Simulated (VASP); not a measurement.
# AlIr in VASP: single point with PBEsol

Aim: the single point of AlIr with PBEsol.

Program: VASP 6.6.1. These are calculated values, not measurements. Logs are shortened: lines on timing, memory, paths and dates and some standing lists are left out, and cuts for length are marked.

## Step 1: The cell of the first run

The cell holds a slab with vacuum, 18 atoms: a = 4.227 Å, b = 5.177 Å, c = 23.762 Å, α = 90.00°, β = 90.00°, γ = 90.00°.

## Step 2: Single point, PBEsol

The input, INCAR:

```
  PREC = Accurate
  ENCUT = 400
  EDIFF = 1E-6
  ISMEAR = 1
  SIGMA = 0.1
  LREAL = False
  LASPH = True
  NELM = 120
  ALGO = Normal
  ISIF = 2
  LWAVE = False
  LCHARG = False
  LDIPOL = True
  IDIPOL = 3
  DIPOL = 0.5 0.5 0.500
  GGA = PS
  NBANDS = 69
  GGA_COMPAT = False
  NELMDL = -8
```

The input, KPOINTS:

```
regular mesh
0
Gamma
  16 12 1
```

The input, POSCAR:

```
AlIr
1.0
    4.2270035121      0.0000000000      0.0000000000
    0.0000000000      5.1770008500      0.0000000000
    0.0000000000      0.0000000000     23.7618671665
Ir Al
9 9
Direct
    0.0000000000     -0.0239990438      0.3028117395
    0.5000000000      0.6486959384      0.3451059820
    0.0000000000      0.3261244496      0.3993010304
    0.5000000000     -0.0023614916      0.4489657033
    0.0000000000      0.6666666569      0.4999999922
    0.5000000000      0.3356948139      0.5510342956
    0.0000000000      0.0072089262      0.6006989768
    0.5000000000      0.6846373791      0.6548940239
    0.0000000000      0.3573323686      0.6971882570
    0.0000000000      0.4775409486      0.2958072756
    0.5000000000      0.1569116789      0.3396267174
    0.0000000000      0.8247089847      0.3983988720
    0.5000000000      0.4978420051      0.4469673445
    0.0000000000      0.1666666640      0.4999999992
    0.5000000000      0.8354913285      0.5530326547
    0.0000000000      0.5086243594      0.6016011273
    0.5000000000      0.1764216571      0.6603732843
    0.0000000000      0.8557923763      0.7041927246
```

Potentials or basis: VASP PAW PBE potentials, release 64 (Ir, Al).

Run with:

```
$ cat potpaw_PBE.64/Ir/POTCAR potpaw_PBE.64/Al/POTCAR > POTCAR
$ mpirun -np 1 vasp_std > vasp.out
```

OUTCAR:

```text
PREC = Accurate
   ENCUT = 400
   EDIFF = 1E-6
   ISMEAR = 1
   LREAL = False
   LASPH = True
   NELM = 120
   ISIF = 2
   GGA = PS
   NELMDL = -8

 ion  position               nearest neighbor table
   1  0.000  0.976  0.303-  12 2.40  11 2.47  11 2.47  10 2.59  10 2.60   2 2.89   2 2.89   3 2.92

   2  0.500  0.649  0.345-  13 2.54  11 2.55  10 2.57  10 2.57  12 2.63  12 2.63  11 2.63   1 2.89
                             1 2.89   3 2.99   3 2.99   4 3.06
   3  0.000  0.326  0.399-  14 2.53  13 2.56  13 2.56  10 2.58  12 2.58  12 2.60  11 2.69  11 2.69
                             1 2.92   4 2.96   4 2.96   5 2.97   2 2.99   2 2.99
   4  0.500  0.998  0.449-  13 2.59  14 2.59  14 2.59  13 2.59  12 2.59  12 2.59  15 2.61  11 2.73
                             3 2.96   3 2.96   5 2.98   5 2.98   6 2.99   2 3.06
   5  0.000  0.667  0.500-  12 2.55  16 2.55  14 2.59  14 2.59  13 2.61  13 2.61  15 2.61  15 2.61
                             3 2.97   7 2.97   4 2.98   4 2.98   6 2.98   6 2.98
   6  0.500  0.336  0.551-  15 2.59  14 2.59  14 2.59  15 2.59  16 2.59  16 2.59  13 2.61  17 2.73
                             7 2.96   7 2.96   5 2.98   5 2.98   4 2.99   8 3.06
   7  0.000  0.007  0.601-  14 2.53  15 2.56  15 2.56  18 2.58  16 2.58  16 2.60  17 2.69  17 2.69
                             9 2.92   6 2.96   6 2.96   5 2.97   8 2.99   8 2.99
   8  0.500  0.685  0.655-  15 2.54  17 2.55  18 2.57  18 2.57  16 2.63  16 2.63  17 2.63   9 2.89
                             9 2.89   7 2.99   7 2.99   6 3.06
   9  0.000  0.357  0.697-  16 2.40  17 2.47  17 2.47  18 2.59  18 2.60   8 2.89   8 2.89   7 2.92
[... 4 lines left out ...]
                            10 2.88  12 3.06  12 3.06  13 3.10
  12  0.000  0.825  0.398-   1 2.40   5 2.55   3 2.58   4 2.59   4 2.59   3 2.60   2 2.63   2 2.63
                            13 2.94  13 2.94  14 2.99  10 3.03  11 3.06  11 3.06
  13  0.500  0.498  0.447-   2 2.54   3 2.56   3 2.56   4 2.59   4 2.59   5 2.61   5 2.61   6 2.61
                            12 2.94  12 2.94  14 3.00  14 3.00  15 3.07  11 3.10
  14  0.000  0.167  0.500-   3 2.53   7 2.53   5 2.59   5 2.59   6 2.59   6 2.59   4 2.59   4 2.59
                            12 2.99  16 2.99  15 3.00  15 3.00  13 3.00  13 3.00
  15  0.500  0.835  0.553-   8 2.54   7 2.56   7 2.56   6 2.59   6 2.59   5 2.61   5 2.61   4 2.61
                            16 2.94  16 2.94  14 3.00  14 3.00  13 3.07  17 3.10
  16  0.000  0.509  0.602-   9 2.40   5 2.55   7 2.58   6 2.59   6 2.59   7 2.60   8 2.63   8 2.63
                            15 2.94  15 2.94  14 2.99  18 3.03  17 3.06  17 3.06
  17  0.500  0.176  0.660-   9 2.47   9 2.47   8 2.55   8 2.63   7 2.69   7 2.69   6 2.73  18 2.88
                            18 2.88  16 3.06  16 3.06  15 3.10
  18  0.000  0.856  0.704-   8 2.57   8 2.57   7 2.58   9 2.59   9 2.60  17 2.88  17 2.88  16 3.03

  LATTYP: Found a simple orthorhombic cell.
 ALAT       =     4.2270035121
 B/A-ratio  =     1.2247448660
 C/A-ratio  =     5.6214448600

  Lattice vectors:

 A1 = (   4.2270035121,   0.0000000000,   0.0000000000)
 A2 = (   0.0000000000,   5.1770008500,   0.0000000000)
 A3 = (   0.0000000000,   0.0000000000,  23.7618671665)

Analysis of symmetry for initial positions (statically):
=====================================================================
 Subroutine PRICEL returns:
 Original cell was already a primitive cell.

[... 184 lines left out ...]
   LEPSILON=     F    determine dielectric tensor
   LRPA    =     F    only Hartree local field effects (RPA)
 non-spin polarized calculation
 Methfessel and Paxton  Order N= 1 SIGMA  =   0.10
  energy-cutoff  :      400.00
  volume of cell :      519.99
 maximum number of plane-waves:      9514
 NGX is ok and might be reduce to    28
   NGX = 13   NGY = 17   NGZ = 77

 dipolmoment           0.000000      0.000000      0.000000 electrons x Angstroem

 number of electron     107.9999998 magnetization

 dipolmoment           0.000000      0.000000     -0.000000 electrons x Angstroem

 Free energy of the ion-electron system (eV)
  ---------------------------------------------------
  ext. energy  EPLUGINS =         0.00000000
  ---------------------------------------------------
  free energy    TOTEN  =      -135.34568070 eV

  energy without entropy =     -135.34254794  energy(sigma->0) =     -135.34463644

 E-fermi :   2.1952     XC(G=0):  -6.7673

 val. band max:        2.1930496292   @ k =   0.1875   0.4167   0.0000
 cond. band min:       2.1953449806   @ k =   0.1250   0.5000   0.0000
 fundamental gap:      0.0022953514
 Fermi energy:         2.1951891395

 k-point     1 :       0.0000    0.0000    0.0000
  band No.  band energies     occupation
      1      -9.1760      2.00000
      2      -8.1178      2.00000
      3      -6.7720      2.00000
      4      -5.3528      2.00000
      5      -5.1403      2.00000
      6      -4.7608      2.00000
[... 1645 lines left out ...]
     65       5.5685      0.00000
     66       5.8279      0.00000

 [... further k-points ...]

 [bands above 66 left out]

------------------------ aborting loop because EDIFF is reached ----------------------------------------

 vacuum level on the upper side and lower side of the slab       (xc-potential included)        -0.109        -0.109

  FORCE on cell =-STRESS in cart. coord.  units (eV):
  Direction    XX          YY          ZZ          XY          YZ          ZX
  --------------------------------------------------------------------------------------
  -------------------------------------------------------------------------------------
  Total       -6.5851030     -7.6480842      0.7437836      0.0000000     -0.0013341      0.0000000
  in kB      -20.2899858    -23.5652381      2.2917422      0.0000000     -0.0041107      0.0000000
  external PRESSURE =     -13.8544939 kB  Pullay stress =       0.0000000 kB

 VOLUME and BASIS-vectors are now :
 -----------------------------------------------------------------------------
  energy-cutoff  :      400.00
  volume of cell :      519.99
      direct lattice vectors                 reciprocal lattice vectors
     4.227003512  0.000000000  0.000000000     0.236574206  0.000000000  0.000000000
     0.000000000  5.177000850  0.000000000     0.000000000  0.193162031  0.000000000
     0.000000000  0.000000000 23.761867167     0.000000000  0.000000000  0.042084235

 POSITION                                       TOTAL-FORCE (eV/Angst)
 -----------------------------------------------------------------------------------
      0.00000      5.05276      7.19537         0.000000      0.009675     -0.064245
      2.11350      3.35830      8.20036         0.000000     -0.000487     -0.008784
      0.00000      1.68835      9.48814         0.000000     -0.002414     -0.005644
      2.11350      5.16478     10.66826         0.000000      0.001222      0.007090
      0.00000      3.45133     11.88093         0.000000      0.000000      0.000000
      2.11350      1.73789     13.09360         0.000000     -0.001222     -0.007090
[... 10 lines left out ...]
      2.11350      0.91334     15.69170         0.000000     -0.000680      0.005440
      0.00000      4.43044     16.73293         0.000000      0.004617      0.017370
 -----------------------------------------------------------------------------------
    total drift:                               -0.000000     -0.000008     -0.000017

  FREE ENERGIE OF THE ION-ELECTRON SYSTEM (eV)
  ---------------------------------------------------
  free  energy   TOTEN  =      -135.3456806964 eV

  energy  without entropy=     -135.3425479396  energy(sigma->0) =     -135.34463644

 vacuum level on the upper side and lower side of the slab         6.747         6.747
```

OSZICAR:

```text
N       E                     dE             d eps       ncg     rms          rms(c)
DAV:   1     0.754307237695E+03    0.75431E+03   -0.37033E+04  8694   0.108E+03
DAV:   2    -0.642103877729E+02   -0.81852E+03   -0.75452E+03  9261   0.354E+02
DAV:   3    -0.139544191132E+03   -0.75334E+02   -0.70637E+02 10988   0.961E+01
[... 22 lines left out ...]
DAV:  26    -0.135345668267E+03   -0.37849E-04   -0.30103E-06  7474   0.327E-03    0.604E-04
DAV:  27    -0.135345677466E+03   -0.91982E-05   -0.55304E-07  6776   0.156E-03    0.406E-04
DAV:  28    -0.135345679292E+03   -0.18267E-05   -0.10008E-07  5790   0.948E-04    0.232E-04
DAV:  29    -0.135345680422E+03   -0.11297E-05   -0.68117E-08  5620   0.608E-04    0.157E-04
DAV:  30    -0.135345680696E+03   -0.27432E-06   -0.26289E-08  5568   0.443E-04
   1 F= -.13534568E+03 E0= -.13534464E+03  d E =-.313276E-02
```

stdout:

```text
POSCAR found type information on POSCAR IrAl
 POSCAR found :  2 types and      18 ions
 scaLAPACK will be used
 -----------------------------------------------------------------------------
|                                                                             |
|                                                                             |
|     You have a (more or less) 'large supercell' and for larger cells it     |
|     might be more efficient to use real-space projection operators.         |
|     Therefore, try LREAL= Auto in the INCAR file.                           |
|     Mind: For very accurate calculation, you might also keep the            |
|     reciprocal projection scheme (i.e. LREAL=.FALSE.).                      |
|                                                                             |
 -----------------------------------------------------------------------------

 -----------------------------------------------------------------------------
|                                                                             |
|                                                                             |
|     You enforced a specific xc type in the INCAR file but a different       |
|     I HOPE YOU KNOW WHAT YOU ARE DOING!                                     |
|                                                                             |
 -----------------------------------------------------------------------------

 LDA part: xc-table for (Slater+PW92), standard interpolation
 POSCAR, INCAR and KPOINTS ok, starting setup
 FFT: planning ... GRIDC
 FFT: planning ... GRID_SOFT
 FFT: planning ... GRID
 WAVECAR not read
 entering main loop
```

Wall time 1.7 h (1 thread of Intel Xeon 8259CL, shared host); peak memory 1.1 GiB.

What came out:

```yaml
Free_energy: -135.3457 eV
Largest_force: 0.065 eV/Å
Band_gap_on_the_k_mesh: zero (bands 54 and 55 overlap by 0.94 eV)
```

Forces on the atoms (eV/Å):
```
Ir   0.000  0.010 -0.064
Ir   0.000  0.000 -0.009
Ir   0.000 -0.002 -0.006
Ir   0.000  0.001  0.007
Ir   0.000  0.000  0.000
Ir   0.000 -0.001 -0.007
Ir   0.000  0.002  0.006
Ir   0.000  0.000  0.009
Ir   0.000 -0.010  0.064
Al   0.000 -0.005 -0.017
Al   0.000  0.001 -0.005
Al   0.000 -0.006  0.012
Al   0.000 -0.002  0.010
Al   0.000  0.000  0.000
Al   0.000  0.002 -0.010
Al   0.000  0.006 -0.012
Al   0.000 -0.001  0.005
Al   0.000  0.005  0.017
```

Caveat: the PAW data sets were made with another functional, which shifts forces and pressure a little; spin-orbit coupling is left out, which moves the levels of the heavy elements.
